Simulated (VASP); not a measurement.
# Zn3CdTe4 (P-4m2) in VASP: a series of runs

Zn3CdTe4 is run at these levels: PBE; tasks: single point.

All numbers are computed with VASP 6.6.1; they aren't measurements. Logs are shortened: lines on timing, memory, paths and dates and some standing lists are left out, and cuts for length are marked.

**1. The cell of the first run**

It takes space group P-4m2 (No. 115, tetragonal). Conventional cell: a = 4.438 Å, b = 4.438 Å, c = 12.629 Å, α = 90.00°, β = 90.00°, γ = 90.00°. Zn (site symmetry 2mm) has 4 Te at 2.68 to 2.69 Å within 3.5 Å. Within 3.5 Å of Zn (site symmetry -4m2) lie 4 Te at 2.69 Å. Within 3.7 Å of Cd (site symmetry -4m2) lie 4 Te at 2.84 Å. Te (site symmetry 2mm) has 4 Zn at 2.69 Å within 3.5 Å. Within 3.5 Å of Te (site symmetry 2mm) lie 2 Zn at 2.68 Å and 2 Cd at 2.84 Å.

**2. Single point, PBE**

The input, INCAR:

```
PREC = Accurate ; ENCUT = 500
EDIFF = 1E-6 ; ISMEAR = 0
SIGMA = 0.01 ; LREAL = False
LASPH = True ; NELM = 120
ALGO = Normal ; ISIF = 2
LWAVE = False ; LCHARG = False
GGA = PE ; NBANDS = 46
GGA_COMPAT = False
```

The input, KPOINTS:

```
Automatic mesh
0
Gamma
  6 6 4
```

The input, POSCAR:

```
Zn3CdTe4
1.0
    4.4381367965      0.0000000000      0.0000000000
    0.0000000000      4.4381367965      0.0000000000
    0.0000000000      0.0000000000     12.6289913231
Zn Cd Te
3 1 4
Direct
    0.0000000000      0.0000000000      0.7594495948
    0.5000000000      0.5000000000      0.0000000000
    0.0000000000      0.0000000000      0.2405504052
    0.5000000000      0.5000000000      0.5000000000
    0.5000000000      0.0000000000      0.8797816673
    0.0000000000      0.5000000000      0.1202183327
    0.5000000000      0.0000000000      0.3599794949
    0.0000000000      0.5000000000      0.6400205051
```

Potentials or basis: VASP PAW PBE potentials, release 64 (Zn, Cd, Te).

On the command line:

```sh
$ cat potpaw_PBE.64/Zn/POTCAR potpaw_PBE.64/Cd/POTCAR potpaw_PBE.64/Te/POTCAR > POTCAR
$ mpirun -np 1 vasp_std > vasp.out
```

OUTCAR:

```text
PREC = Accurate
   ENCUT = 500
   EDIFF = 1E-6
   ISMEAR = 0
   LREAL = False
   LASPH = True
   NELM = 120
   ISIF = 2
   GGA = PE

 ion  position               nearest neighbor table
   1  0.000  0.000  0.759-   8 2.68   8 2.68   5 2.69   5 2.69
   2  0.500  0.500  0.000-   5 2.69   6 2.69   5 2.69   6 2.69
   3  0.000  0.000  0.241-   7 2.68   7 2.68   6 2.69   6 2.69
   4  0.500  0.500  0.500-   7 2.84   8 2.84   7 2.84   8 2.84
   5  0.500  0.000  0.880-   2 2.69   2 2.69   1 2.69   1 2.69
   6  0.000  0.500  0.120-   2 2.69   2 2.69   3 2.69   3 2.69
   7  0.500  0.000  0.360-   3 2.68   3 2.68   4 2.84   4 2.84
   8  0.000  0.500  0.640-   1 2.68   1 2.68   4 2.84   4 2.84

  LATTYP: Found a simple tetragonal cell.
 ALAT       =     4.4381367965
 C/A-ratio  =     2.8455615278

  Lattice vectors:

 A1 = (   4.4381367965,   0.0000000000,   0.0000000000)
 A2 = (   0.0000000000,   4.4381367965,   0.0000000000)
 A3 = (   0.0000000000,   0.0000000000,  12.6289913231)

Analysis of symmetry for initial positions (statically):
=====================================================================
 Subroutine PRICEL returns:
 Original cell was already a primitive cell.

 Routine SETGRP: Setting up the symmetry group for a
 simple tetragonal supercell.

 Subroutine GETGRP returns: Found  8 space group operations
 (whereof  8 operations were pure point group operations)
 out of a pool of 16 trial point group operations.

The static configuration has the point symmetry D_2d.

Analysis of symmetry for dynamics (positions and initial velocities):
=====================================================================
 Subroutine PRICEL returns:
 Original cell was already a primitive cell.

 Routine SETGRP: Setting up the symmetry group for a
 simple tetragonal supercell.

 Subroutine GETGRP returns: Found  8 space group operations
 (whereof  8 operations were pure point group operations)
 out of a pool of 16 trial point group operations.

The dynamic configuration has the point symmetry D_2d.

 Subroutine INISYM returns: Found  8 space group operations
 (whereof  8 operations are pure point group operations),
 and found     1 'primitive' translations

----------------------------------------------------------------------------------------

                                     Primitive cell

  volume of cell :     248.7540

  direct lattice vectors                    reciprocal lattice vectors
     4.438136797  0.000000000  0.000000000     0.225319779  0.000000000  0.000000000
     0.000000000  4.438136797  0.000000000     0.000000000  0.225319779  0.000000000
     0.000000000  0.000000000 12.628991323     0.000000000  0.000000000  0.079182888

  length of vectors
     4.438136797  4.438136797 12.628991323     0.225319779  0.225319779  0.079182888

  position of ions in fractional coordinates (direct lattice)
     0.000000000  0.000000000  0.759449595
     0.500000000  0.500000000  0.000000000
     0.000000000  0.000000000  0.240550405
     0.500000000  0.500000000  0.500000000
     0.500000000  0.000000000  0.879781667
     0.000000000  0.500000000  0.120218333
     0.500000000  0.000000000  0.359979495
     0.000000000  0.500000000  0.640020505

  ion indices of the primitive-cell ions
   primitive index   ion index
                 1           1
                 2           2
                 3           3
                 4           4
                 5           5
                 6           6
                 7           7
                 8           8

----------------------------------------------------------------------------------------

 KPOINTS: Automatic mesh

Automatic generation of k-mesh.
 Grid dimensions read from file:
 generate k-points for:    6    6    4

 Generating k-lattice:

  Cartesian coordinates                     Fractional coordinates (reciprocal lattice)
     0.037553296  0.000000000  0.000000000     0.166666667  0.000000000  0.000000000
     0.000000000  0.037553296  0.000000000     0.000000000  0.166666667  0.000000000
     0.000000000  0.000000000  0.019795722     0.000000000  0.000000000  0.250000000

  Length of vectors
     0.037553296  0.037553296  0.019795722

  Shift w.r.t. Gamma in fractional coordinates (k-lattice)
     0.000000000  0.000000000  0.000000000

 Subroutine IBZKPT returns following result:
 ===========================================

 Found     30 irreducible k-points:

 Following reciprocal coordinates:
            Coordinates               Weight
  0.000000  0.000000  0.000000      1.000000
  0.166667  0.000000  0.000000      4.000000
  0.333333  0.000000  0.000000      4.000000
  0.500000  0.000000  0.000000      2.000000
  0.166667  0.166667  0.000000      4.000000
  0.333333  0.166667  0.000000      8.000000
[... 16 lines left out ...]
  0.333333  0.000000  0.500000      4.000000
  0.500000  0.000000  0.500000      2.000000
 [... further k-points ...]
   k-points           NKPTS =     30   k-points in BZ     NKDIM =     30   number of bands    NBANDS=     46
   number of dos      NEDOS =    301   number of ions     NIONS =      8
   total plane-waves  NPLWV =  98304
   dimension x,y,z NGX =    32 NGY =   32 NGZ =   96
   dimension x,y,z NGXF=    64 NGYF=   64 NGZF=  192
   ions per type =               3   1   4
   NGX,Y,Z   is equivalent  to a cutoff of  11.99, 11.99, 12.64 a.u.
   NGXF,Y,Z  is equivalent  to a cutoff of  23.97, 23.97, 25.27 a.u.
 SYSTEM =  unknown system
   PREC   = accura    normal or accurate (medium, high low for compatibility)
   ISTART =      0    job   : 0-new  1-cont  2-samecut
   ICHARG =      2    charge: 1-file 2-atom 10-const
   ISPIN  =      1    spin polarized calculation?
   LNONCOLLINEAR =      F non collinear calculations
   LSORBIT =      F    spin-orbit coupling
   LASPH  =      T    aspherical Exc in radial PAW
   ENCUT  =  500.0 eV  36.75 Ry    6.06 a.u.   8.09  8.09 23.03*2*pi/ulx,y,z
   NELM   =    120;   NELMIN=  2; NELMDL= -5     # of ELM steps
   EDIFF  = 0.1E-05   stopping-criterion for ELM
   LREAL  =      F    real-space projection
   EDIFFG = 0.1E-04   stopping-criterion for IOM
   NSW    =      0    number of steps for IOM
   IBRION =     -1    ionic relax: 0-MD 1-quasi-New 2-CG
   NFREE  =      0    steps in history (QN), initial steepest desc. (CG)
   ISIF   =      2    stress and relaxation
   ISYM   =      2    0-nonsym 1-usesym 2-fastsym
   POTIM  = 0.5000    time-step for ionic-motion
   TEBEG  =    0.0;   TEEND  =   0.0 temperature during run
   PSTRESS=    0.0 pullay stress
   NELECT =      72.0000    total number of electrons
   NUPDOWN=      -1.0000    fix difference up-down
   EMIN   =  10.00;   EMAX   =-10.00  energy-range for DOS
   EFERMI =   0.00;   METHOD = LEGACY
   ISMEAR =     0;   SIGMA  =   0.01  broadening in eV -4-tet -1-fermi 0-gaus
   EFERMI_NEDOS =   21; number of points for ismear=-14 and -15
   IALGO  =     38    algorithm
   IMIX   =      4    mixing-type and parameters
     AMIX     =   0.40;   BMIX     =  1.00
     AMIX_MAG =   1.60;   BMIX_MAG =  1.00
  volume/ion in A,a.u.               =      31.09       209.83
  Fermi-wavevector in a.u.,A,eV,Ry     =   1.082918  2.046419 15.955713  1.172712
  Thomas-Fermi vector in A             =   2.218971
   LORBIT       =      0    0 simple, 1 ext, 2 COOP (PROOUT), +10 PAW based schemes
   GGA     = PE    functional components
   LHFCALC =     F    Hartree Fock is set to
   AEXX    =    0.0000 exact exchange contribution
   IVDW    =     0    specifies the selected vdW correction
   LEPSILON=     F    determine dielectric tensor
   LRPA    =     F    only Hartree local field effects (RPA)
 non-spin polarized calculation
 Gauss-broadening in eV      SIGMA  =   0.01
  energy-cutoff  :      500.00
  volume of cell :      248.75
 maximum number of plane-waves:      6384
   NGX = 17   NGY = 17   NGZ = 47

 number of electron      71.9999934 magnetization

 Free energy of the ion-electron system (eV)
  ---------------------------------------------------
  ext. energy  EPLUGINS =         0.00000000
  ---------------------------------------------------
  free energy    TOTEN  =       -20.30361802 eV

  energy without entropy =      -20.30361802  energy(sigma->0) =      -20.30361802

 E-fermi :   2.6419     XC(G=0):  -8.6615

 val. band max:        2.5861520451   @ k =   0.0000   0.0000   0.0000
 cond. band min:       3.4607617095   @ k =   0.0000   0.0000   0.0000
 fundamental gap:      0.8746096644
 Fermi energy:         2.6418808365

 k-point     1 :       0.0000    0.0000    0.0000
  band No.  band energies     occupation
      1      -8.8202      2.00000
      2      -8.4506      2.00000
      3      -8.2764      2.00000
      4      -7.8683      2.00000
      5      -5.5900      2.00000
      6      -5.5900      2.00000
[... 38 lines left out ...]
     45       7.0694      0.00000
     46       7.0765      0.00000

 k-point     2 :       0.1667    0.0000    0.0000
  band No.  band energies     occupation
      1      -8.7146      2.00000
      2      -8.3834      2.00000
      3      -8.2264      2.00000
      4      -7.8733      2.00000
      5      -5.5874      2.00000
      6      -5.5790      2.00000
[... 38 lines left out ...]
     45       7.2214      0.00000
     46       7.6257      0.00000

 k-point     3 :       0.3333    0.0000    0.0000
  band No.  band energies     occupation
      1      -8.4434      2.00000
      2      -8.2356      2.00000
      3      -8.1290      2.00000
      4      -7.9326      2.00000
      5      -5.5823      2.00000
      6      -5.5451      2.00000
[... 38 lines left out ...]
     45       7.9177      0.00000
     46       7.9652      0.00000

 k-point     4 :       0.5000    0.0000    0.0000
  band No.  band energies     occupation
      1      -8.1749      2.00000
      2      -8.1301      2.00000
      3      -8.1280      2.00000
      4      -8.0680      2.00000
      5      -5.5796      2.00000
      6      -5.5265      2.00000
[... 920 lines left out ...]
     45       7.6140      0.00000
     46       7.6499      0.00000

 k-point    23 :       0.3333    0.0000    0.5000
  band No.  band energies     occupation
      1      -8.4141      2.00000
      2      -8.3143      2.00000
      3      -8.0479      2.00000
      4      -7.9643      2.00000
      5      -5.5823      2.00000
      6      -5.5451      2.00000
[... 38 lines left out ...]
     45       7.7052      0.00000
     46       7.9039      0.00000

 k-point    24 :       0.5000    0.0000    0.5000
  band No.  band energies     occupation
      1      -8.1749      2.00000
      2      -8.1289      2.00000
      3      -8.1280      2.00000
      4      -8.0692      2.00000
      5      -5.5796      2.00000
      6      -5.5266      2.00000
[... 38 lines left out ...]
     45       7.8482      0.00000
     46       7.9052      0.00000

 [... further k-points ...]
[... 5 lines left out ...]
  --------------------------------------------------------------------------------------
  -------------------------------------------------------------------------------------
  Total        0.1429529      0.1429529      0.1463531      0.0000000      0.0000000      0.0000000
  in kB        0.9207327      0.9207327      0.9426325      0.0000000      0.0000000      0.0000000
  external PRESSURE =       0.9280326 kB  Pullay stress =       0.0000000 kB

 VOLUME and BASIS-vectors are now :
 -----------------------------------------------------------------------------
  energy-cutoff  :      500.00
  volume of cell :      248.75
      direct lattice vectors                 reciprocal lattice vectors
     4.438136797  0.000000000  0.000000000     0.225319779  0.000000000  0.000000000
     0.000000000  4.438136797  0.000000000     0.000000000  0.225319779  0.000000000
     0.000000000  0.000000000 12.628991323     0.000000000  0.000000000  0.079182888

 POSITION                                       TOTAL-FORCE (eV/Angst)
 -----------------------------------------------------------------------------------
      0.00000      0.00000      9.59108         0.000000     -0.000000      0.000648
      2.21907      2.21907      0.00000        -0.000000      0.000000      0.000000
      0.00000      0.00000      3.03791        -0.000000     -0.000000     -0.000648
      2.21907      2.21907      6.31450        -0.000000     -0.000000      0.000000
      2.21907      0.00000     11.11076        -0.000000     -0.000000     -0.000477
      0.00000      2.21907      1.51824        -0.000000     -0.000000      0.000477
      2.21907      0.00000      4.54618        -0.000000     -0.000000     -0.007264
      0.00000      2.21907      8.08281        -0.000000     -0.000000      0.007264
 -----------------------------------------------------------------------------------
    total drift:                                0.000000     -0.000000      0.000000

  FREE ENERGIE OF THE ION-ELECTRON SYSTEM (eV)
  ---------------------------------------------------
  free  energy   TOTEN  =       -20.3036180212 eV

  energy  without entropy=      -20.3036180212  energy(sigma->0) =      -20.30361802
```

Wall time 5.7 min (1 thread of Oxide Virtual Turin-like, shared host); peak memory 0.45 GiB.

What came out:

| Item | Value |
| --- | --- |
| Free energy | -20.3036 eV |
| Pressure | 0.1 GPa |
| Largest force | 0.007 eV/Å |
| Band gap on the k mesh | 0.87 eV |

Forces on the atoms (eV/Å):
```
Zn   0.000  0.000  0.001
Zn   0.000  0.000  0.000
Zn   0.000  0.000 -0.001
Cd   0.000  0.000  0.000
Te   0.000  0.000  0.000
Te   0.000  0.000  0.000
Te   0.000  0.000 -0.007
Te   0.000  0.000  0.007
```

Caveat: spin-orbit coupling is left out, which moves the levels of the heavy elements.

**3. Single point, PBE**

The input, INCAR:

```
SYSTEM = Zn3CdTe4
PREC = Accurate
ENCUT = 500
EDIFF = 1E-6
ISMEAR = 0
SIGMA = 0.02
LREAL = .False.
LASPH = .True.
NELM = 120
ALGO = Normal
ISIF = 2
LWAVE = .False.
LCHARG = .True.
GGA = PE
LELF = .True.
LVHAR = .True.
NBANDS = 46
GGA_COMPAT = .False.
```

The input, KPOINTS:

```
regular mesh
0
Gamma
  6 6 4
  0 0 0
```

The input, POSCAR:

```
Zn3CdTe4
1.0
    4.4408875042      0.0000000000      0.0000000000
    0.0000000000      4.4408875042      0.0000000000
    0.0000000000      0.0000000000     12.6147685813
Zn Cd Te
3 1 4
Direct
    0.0000000000      0.0000000000      0.7595796082
    0.5000000000      0.5000000000      0.0000000000
    0.0000000000      0.0000000000      0.2404203918
    0.5000000000      0.5000000000      0.5000000000
    0.5000000000      0.0000000000      0.8798210645
    0.0000000000      0.5000000000      0.1201789355
    0.5000000000      0.0000000000      0.3599049887
    0.0000000000      0.5000000000      0.6400950113
```

Potentials or basis: VASP PAW PBE potentials, release 64 (Zn, Cd, Te).

On the command line:

```sh
$ cat potpaw_PBE.64/Zn/POTCAR potpaw_PBE.64/Cd/POTCAR potpaw_PBE.64/Te/POTCAR > POTCAR
$ mpirun -np 1 vasp_std > vasp.out
```

Wall time 5.5 min (1 thread of Oxide Virtual Turin-like, shared host); peak memory 0.45 GiB.

It converged, with:

| Item | Value |
| --- | --- |
| Free energy | -20.3036 eV |
| Pressure | 0.1 GPa |
| Largest force | 0.006 eV/Å |
| Band gap on the k mesh | 0.88 eV |

Forces on the atoms (eV/Å):
```
Zn   0.000  0.000 -0.005
Zn   0.000  0.000  0.000
Zn   0.000  0.000  0.005
Cd   0.000  0.000  0.000
Te   0.000  0.000  0.001
Te   0.000  0.000 -0.001
Te   0.000  0.000 -0.006
Te   0.000  0.000  0.006
```

Levels at points of the mesh, in eV from the valence-band top:
```
           k point  band 32  band 33  band 34  band 35  band 36  band 37  band 38  band 39  band 40  band 41
(0.00, 0.00, 0.00)    -1.02    -1.02    -0.06     0.00     0.00     0.88     2.23     2.41     2.73     2.94
(0.50, 0.00, 0.00)    -0.96    -0.92    -0.82    -0.81    -0.53     1.65     1.71     2.93     3.22     4.86
(0.50, 0.50, 0.00)    -2.32    -1.99    -1.95    -1.95    -1.90     2.24     2.50     2.54     2.54     4.24
(0.00, 0.00, 0.50)    -1.34    -0.49    -0.49    -0.31    -0.31     2.11     2.12     2.22     2.50     3.02
(0.50, 0.00, 0.50)    -1.48    -0.96    -0.96    -0.92    -0.54     2.33     2.40     2.42     2.62     4.61
(0.50, 0.50, 0.50)    -2.20    -2.20    -2.16    -2.09    -2.09     2.89     3.09     3.20     3.26     3.26
```

Caveat: spin-orbit coupling is left out, which moves the levels of the heavy elements.
